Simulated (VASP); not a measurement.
# Al3Cl in VASP: relaxation of the atoms with PBE

Aim: the relaxation of the atoms of Al3Cl with PBE.

Everything below comes from runs of VASP 6.6.1. Logs are shortened: lines on timing, memory, paths and dates and some standing lists are left out, and cuts for length are marked.

## Step 1: The cell of the first run

The cell holds a slab with vacuum, 4 atoms: a = 2.857 Å, b = 2.857 Å, c = 20.101 Å, α = 90.00°, β = 90.00°, γ = 120.00°.

## Step 2: Relaxation of the atoms, PBE

INCAR reads:

```
PREC = Accurate
ENCUT = 520
EDIFF = 1E-6
ISMEAR = 0
SIGMA = 0.1
LREAL = False
LASPH = True
NELM = 100
ALGO = Normal
ISIF = 2
LWAVE = False
LCHARG = False
LDIPOL = True
IDIPOL = 3
DIPOL = 0.5 0.5 0.367
GGA = PE
IBRION = 2
NSW = 36
EDIFFG = -0.025
```

KPOINTS reads:

```
Automatic mesh
0
Gamma
  9 9 1
```

POSCAR reads:

```
Al3Cl
1.0
    2.8567582918      0.0000000000      0.0000000000
   -1.4283791459      2.4740252532      0.0000000000
    0.0000000000      0.0000000000     20.1013782055
Al Cl
3 1
Selective dynamics
Direct
    0.6666666667      0.3333333333      0.1989913308  F F F
    0.3333333333      0.6666666667      0.3134471548  F F F
    0.0000000000      0.0000000000      0.4278999240  F F F
    0.3333333333      0.1666666667      0.5272236348  F F T
```

Potentials or basis: VASP PAW PBE potentials, release 64 (Al, Cl).

On the command line:

```console
$ cat potpaw_PBE.64/Al/POTCAR potpaw_PBE.64/Cl/POTCAR > POTCAR
$ mpirun -np 1 vasp_std > vasp.out
```

OUTCAR:

```text
PREC = Accurate
   ENCUT = 520
   EDIFF = 1E-6
   ISMEAR = 0
   LREAL = False
   LASPH = True
   NELM = 100
   ISIF = 2
   GGA = PE
   IBRION = 2
   NSW = 36
   EDIFFG = -0.025

 ion  position               nearest neighbor table
   1  0.667  0.333  0.199-   2 2.83   2 2.83   2 2.83
   2  0.333  0.667  0.313-   3 2.83   3 2.83   3 2.83   1 2.83   1 2.83   1 2.83
   3  0.000  0.000  0.428-   4 2.16   2 2.83   2 2.83   2 2.83   4 2.96   4 2.96
   4  0.333  0.167  0.527-   3 2.16   3 2.96   3 2.96

  LATTYP: Found a hexagonal cell.
 ALAT       =     2.8567582918
 C/A-ratio  =     7.0364294603

  Lattice vectors:

 A1 = (   2.8567582918,   0.0000000000,   0.0000000000)
 A2 = (  -1.4283791459,   2.4740252532,   0.0000000000)
 A3 = (   0.0000000000,   0.0000000000,  20.1013782055)

Analysis of symmetry for initial positions (statically):
=====================================================================
 Subroutine PRICEL returns:
 Original cell was already a primitive cell.

 Routine SETGRP: Setting up the symmetry group for a
 hexagonal supercell.

 Subroutine GETGRP returns: Found  2 space group operations
 (whereof  2 operations were pure point group operations)
 out of a pool of 24 trial point group operations.

The static configuration has the point symmetry C_1h.

Analysis of symmetry for dynamics (positions and initial velocities):
=====================================================================
 Subroutine PRICEL returns:
 Original cell was already a primitive cell.

 Routine SETGRP: Setting up the symmetry group for a
 hexagonal supercell.

 Subroutine GETGRP returns: Found  2 space group operations
 (whereof  2 operations were pure point group operations)
 out of a pool of 24 trial point group operations.

The dynamic configuration has the point symmetry C_1h.

Analysis of constrained symmetry for selective dynamics:
=====================================================================
 Subroutine PRICEL returns:
 Original cell was already a primitive cell.

 Routine SETGRP: Setting up the symmetry group for a
 hexagonal supercell.

 Subroutine GETGRP returns: Found  2 space group operations
 (whereof  2 operations were pure point group operations)
 out of a pool of 24 trial point group operations.

The constrained configuration has the point symmetry C_1h.

 Subroutine INISYM returns: Found  2 space group operations
 (whereof  2 operations are pure point group operations),
 and found     1 'primitive' translations

----------------------------------------------------------------------------------------

                                     Primitive cell

  volume of cell :     142.0704

  direct lattice vectors                    reciprocal lattice vectors
     2.856758292  0.000000000  0.000000000     0.350047116  0.202099796  0.000000000
    -1.428379146  2.474025253  0.000000000     0.000000000  0.404199593  0.000000000
     0.000000000  0.000000000 20.101378206     0.000000000  0.000000000  0.049747833

  length of vectors
     2.856758292  2.856758292 20.101378206     0.404199593  0.404199593  0.049747833

  position of ions in fractional coordinates (direct lattice)
     0.666666667  0.333333333  0.198991331
     0.333333333  0.666666667  0.313447155
     0.000000000  0.000000000  0.427899924
     0.333333333  0.166666667  0.527223635

  ion indices of the primitive-cell ions
   primitive index   ion index
                 1           1
                 2           2
                 3           3
                 4           4

----------------------------------------------------------------------------------------

 KPOINTS: Automatic mesh

Automatic generation of k-mesh.
 Grid dimensions read from file:
 generate k-points for:    9    9    1

 Generating k-lattice:

  Cartesian coordinates                     Fractional coordinates (reciprocal lattice)
     0.038894124  0.022455533  0.000000000     0.111111111  0.000000000  0.000000000
     0.000000000  0.044911066  0.000000000     0.000000000  0.111111111  0.000000000
     0.000000000  0.000000000  0.049747833     0.000000000  0.000000000  1.000000000

  Length of vectors
     0.044911066  0.044911066  0.049747833

  Shift w.r.t. Gamma in fractional coordinates (k-lattice)
     0.000000000  0.000000000  0.000000000

 Subroutine IBZKPT returns following result:
 ===========================================

 Found     25 irreducible k-points:

 Following reciprocal coordinates:
            Coordinates               Weight
  0.000000  0.000000  0.000000      1.000000
  0.111111  0.000000  0.000000      2.000000
  0.000000  0.111111  0.000000      4.000000
  0.222222  0.000000  0.000000      2.000000
  0.000000  0.222222  0.000000      4.000000
  0.333333  0.000000  0.000000      2.000000
[... 16 lines left out ...]
 -0.222222 -0.444444  0.000000      4.000000
  0.444444  0.333333  0.000000      4.000000
   k-points           NKPTS =     25   k-points in BZ     NKDIM =     25   number of bands    NBANDS=     12
   number of dos      NEDOS =    301   number of ions     NIONS =      4
   total plane-waves  NPLWV =  86400
   dimension x,y,z NGX =    24 NGY =   24 NGZ =  150
   dimension x,y,z NGXF=    48 NGYF=   48 NGZF=  300
   ions per type =               3   1
   NGX,Y,Z   is equivalent  to a cutoff of  13.97, 13.97, 12.41 a.u.
   NGXF,Y,Z  is equivalent  to a cutoff of  27.93, 27.93, 24.81 a.u.
 SYSTEM =  unknown system
   PREC   = accura    normal or accurate (medium, high low for compatibility)
   ISTART =      0    job   : 0-new  1-cont  2-samecut
   ICHARG =      2    charge: 1-file 2-atom 10-const
   ISPIN  =      1    spin polarized calculation?
   LNONCOLLINEAR =      F non collinear calculations
   LSORBIT =      F    spin-orbit coupling
   LASPH  =      T    aspherical Exc in radial PAW
   ENCUT  =  520.0 eV  38.22 Ry    6.18 a.u.   5.31  5.31 37.38*2*pi/ulx,y,z
   NELM   =    100;   NELMIN=  2; NELMDL= -5     # of ELM steps
   EDIFF  = 0.1E-05   stopping-criterion for ELM
   LREAL  =      F    real-space projection
   EDIFFG = -.3E-01   stopping-criterion for IOM
   NSW    =     36    number of steps for IOM
   IBRION =      2    ionic relax: 0-MD 1-quasi-New 2-CG
   NFREE  =      1    steps in history (QN), initial steepest desc. (CG)
   ISIF   =      2    stress and relaxation
   ISYM   =      2    0-nonsym 1-usesym 2-fastsym
   POTIM  = 0.5000    time-step for ionic-motion
   TEBEG  =    0.0;   TEEND  =   0.0 temperature during run
   PSTRESS=    0.0 pullay stress
   NELECT =      16.0000    total number of electrons
   NUPDOWN=      -1.0000    fix difference up-down
   EMIN   =  10.00;   EMAX   =-10.00  energy-range for DOS
   EFERMI =   0.00;   METHOD = LEGACY
   ISMEAR =     0;   SIGMA  =   0.10  broadening in eV -4-tet -1-fermi 0-gaus
   EFERMI_NEDOS =   21; number of points for ismear=-14 and -15
   IALGO  =     38    algorithm
   IMIX   =      4    mixing-type and parameters
     AMIX     =   0.40;   BMIX     =  1.00
     AMIX_MAG =   1.60;   BMIX_MAG =  1.00
  volume/ion in A,a.u.               =      35.52       239.68
  Fermi-wavevector in a.u.,A,eV,Ry     =   0.790582  1.493984  8.503915  0.625020
  Thomas-Fermi vector in A             =   1.895952
   LORBIT       =      0    0 simple, 1 ext, 2 COOP (PROOUT), +10 PAW based schemes
   GGA     = PE    functional components
   LHFCALC =     F    Hartree Fock is set to
   AEXX    =    0.0000 exact exchange contribution
   IVDW    =     0    specifies the selected vdW correction
   LEPSILON=     F    determine dielectric tensor
   LRPA    =     F    only Hartree local field effects (RPA)
 conjugate gradient relaxation of ions
 non-spin polarized calculation
 Gauss-broadening in eV      SIGMA  =   0.10
  energy-cutoff  :      520.00
  volume of cell :      142.07
 maximum number of plane-waves:      3849
 NGX is ok and might be reduce to    24

 dipolmoment           0.000000      0.000000     -0.023477 electrons x Angstroem

--------------------------------------- Ionic step        1  -------------------------------------------

 number of electron      15.9999998 magnetization

 Free energy of the ion-electron system (eV)
  ---------------------------------------------------
  ext. energy  EPLUGINS =         0.00000000
  ---------------------------------------------------
  free energy    TOTEN  =       -12.85549763 eV

  energy without entropy =      -12.84977271  energy(sigma->0) =      -12.85263517

------------------------ aborting loop because EDIFF is reached ----------------------------------------

  FORCE on cell =-STRESS in cart. coord.  units (eV):
  Direction    XX          YY          ZZ          XY          YZ          ZX
  --------------------------------------------------------------------------------------
  -------------------------------------------------------------------------------------
  Total        4.2044976      3.9976014      0.7396211      0.1791773      0.0385475      0.0667658
  in kB       47.4155977     45.0823571      8.3409671      2.0206457      0.4347134      0.7529419
  external PRESSURE =      33.6129739 kB  Pullay stress =       0.0000000 kB
[... 61 lines left out ...]
  energy  without entropy=      -12.8499536533  energy(sigma->0) =      -12.85277515

--------------------------------------- Ionic step        3  -------------------------------------------

 number of electron      15.9999999 magnetization

 dipolmoment           0.000000      0.000000      0.046369 electrons x Angstroem

 Free energy of the ion-electron system (eV)
  ---------------------------------------------------
  ext. energy  EPLUGINS =         0.00000000
  ---------------------------------------------------
  free energy    TOTEN  =       -12.85567959 eV

  energy without entropy =      -12.85021167  energy(sigma->0) =      -12.85294563

 E-fermi :   0.8715     XC(G=0):  -5.4491

 val. band max:        0.8096932658   @ k =   0.0000   0.1111   0.0000
 cond. band min:       0.8745451646   @ k =   0.1111   0.0000   0.0000
 fundamental gap:      0.0648518988
 Fermi energy:         0.8715029423

 k-point     1 :       0.0000    0.0000    0.0000
  band No.  band energies     occupation
      1     -16.2233      2.00000
      2      -9.7665      2.00000
      3      -8.1538      2.00000
      4      -5.9772      2.00000
      5      -3.5554      2.00000
      6      -0.2807      2.00000
      7       0.9834      0.11368
      8       1.1043      0.00099
      9       3.2324      0.00000
     10       5.1224      0.00000
     11       5.8105      0.00000
     12       7.1309      0.00000
[... 331 lines left out ...]
 k-point    24 :       0.4444    0.3333    0.0000
  band No.  band energies     occupation
      1     -13.9088      2.00000
      2      -5.2070      2.00000
      3      -4.2536      2.00000
      4      -3.5473      2.00000
      5      -2.8604      2.00000
      6      -1.9842      2.00000
      7      -1.6229      2.00000
      8       0.1073      2.00000
      9       0.7133      1.97475
     10       1.3142      0.00000
     11       2.6213      0.00000
     12       3.3391      0.00000

 [... further k-points ...]

------------------------ aborting loop because EDIFF is reached ----------------------------------------

 vacuum level on the upper side and lower side of the slab       (xc-potential included)         0.362        -0.822

  FORCE on cell =-STRESS in cart. coord.  units (eV):
  Direction    XX          YY          ZZ          XY          YZ          ZX
  --------------------------------------------------------------------------------------
  -------------------------------------------------------------------------------------
  Total        4.1355647      3.9251268      0.6590663      0.1822445      0.0132403      0.0229326
  in kB       46.6382175     44.2650357      7.4325227      2.0552357      0.1493156      0.2586187
  external PRESSURE =      32.7785920 kB  Pullay stress =       0.0000000 kB

 VOLUME and BASIS-vectors are now :
 -----------------------------------------------------------------------------
  energy-cutoff  :      520.00
  volume of cell :      142.07
      direct lattice vectors                 reciprocal lattice vectors
     2.856758292  0.000000000  0.000000000     0.350047116  0.202099796  0.000000000
    -1.428379146  2.474025253  0.000000000     0.000000000  0.404199593  0.000000000
     0.000000000  0.000000000 20.101378206     0.000000000  0.000000000  0.049747833
[... 10 lines left out ...]
  FREE ENERGIE OF THE ION-ELECTRON SYSTEM (eV)
  ---------------------------------------------------
  free  energy   TOTEN  =       -12.8556795851 eV

  energy  without entropy=      -12.8502116726  energy(sigma->0) =      -12.85294563

 reached required accuracy - stopping structural energy minimisation

 vacuum level on the upper side and lower side of the slab         6.103         4.884
```

Run time: 2.6 min. Hardware: 1 thread of Intel Xeon 8481C, shared host; peak memory 0.29 GiB.

What came out:

| Quantity | Value |
| --- | --- |
| Free energy | -12.8557 eV |
| Energy gained by relaxing | 0.0 meV/atom |
| Ionic steps | 3 |
| Band gap on the k mesh | zero (bands 8 and 9 overlap by 1.28 eV) |

The path:
| step | energy change (eV) | largest force on free atoms (eV/Å) | pressure (GPa) |
| --- | --- | --- | --- |
| 1 | 0.0000 | 0.0495 | 3.36 |
| 2 | -0.0001 | 0.0341 | 3.34 |
| 3 | -0.0002 | 0.0015 | 3.28 |

Final structure:
```yaml
crystal:
  lattice:
    - [2.85676, 0.00000, 0.00000]
    - [-1.42838, 2.47403, 0.00000]
    - [0.00000, 0.00000, 20.10138]
  atoms:
    - { symbol: Al, position: [0.66667, 0.33333, 0.19899] }
    - { symbol: Al, position: [0.33333, 0.66667, 0.31345] }
    - { symbol: Al, position: [0.00000, 0.00000, 0.42790] }
    - { symbol: Cl, position: [0.33333, 0.16667, 0.52761] }
```

The gap in the log of VASP goes by the Fermi energy; the results here count the filled bands.